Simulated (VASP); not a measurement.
The system is ScGeH.

```
Sc Ge H
1.0
     3.80622    0.00000    0.00000
    -1.90311    3.29629    0.00000
     0.00000    0.00000    6.85115
Sc Ge H
2 2 2
Direct
  0.00000 0.00000 0.50000
  0.00000 0.00000 0.00000
  0.66667 0.33333 0.25000
  0.33333 0.66667 0.75000
  0.33333 0.66667 0.25000
  0.66667 0.33333 0.75000
```

The cell was generated, and may not be a known phase.

| Property | Result |
| --- | --- |
| Program | VASP 6.6.1 |
| Task | relaxation of cell and atoms |
| Functional | PBE |
| Potentials or basis | VASP PAW PBE potentials, release 64 (Sc_sv, Ge_d, H) |
| Cutoff | 600 eV |
| k mesh | 12 × 12 × 6 |
| Occupations | gaussian, width 0.1 eV |
| Spin | no spin polarisation |

At the start: pressure 0.9 GPa; volume 14.33 Å³/atom.

Problem. Where does the relaxation end?

Solution. Over 7 steps the energy falls by 6.6 meV/atom and the volume is 14.47 Å³/atom (+1.0 %); space group P6_3/mmc (No. 194, to 0.1 Å) before and after.

Step by step:
| step | energy change (eV) | largest force (eV/Å) | pressure (GPa) | volume (Å³) |
| --- | --- | --- | --- | --- |
| 1 | 0.0000 | 0.0000 | 0.92 | 85.96 |
| 2 | -0.0258 | 0.0000 | -0.13 | 86.97 |
| 3 | -0.0337 | 0.0000 | -1.10 | 87.99 |
| 4 | -0.0394 | 0.0000 | -0.05 | 86.85 |
| 5 | -0.0394 | 0.0000 | -0.07 | 86.88 |
| 6 | -0.0394 | 0.0000 | -0.10 | 86.90 |
| 7 | -0.0395 | 0.0000 | 0.03 | 86.83 |

Final structure:
```yaml
crystal:
  lattice:
    - [3.75877, 0.00000, 0.00000]
    - [-1.87939, 3.25519, 0.00000]
    - [0.00000, 0.00000, 7.09624]
  atoms:
    - { symbol: Sc, position: [0.00000, 0.00000, 0.50000] }
    - { symbol: Sc, position: [0.00000, 0.00000, 0.00000] }
    - { symbol: Ge, position: [0.66667, 0.33333, 0.25000] }
    - { symbol: Ge, position: [0.33333, 0.66667, 0.75000] }
    - { symbol: H, position: [0.33333, 0.66667, 0.25000] }
    - { symbol: H, position: [0.66667, 0.33333, 0.75000] }
```

Cost: the PBE cell relaxation behind this (6 atoms in its input) needed 8.4 min on one MPI rank of Intel Xeon 6975P-C (Granite Rapids). Launch command: `mpirun -np 1 vasp_std > vasp.out`. The host was shared, so the time is rough.
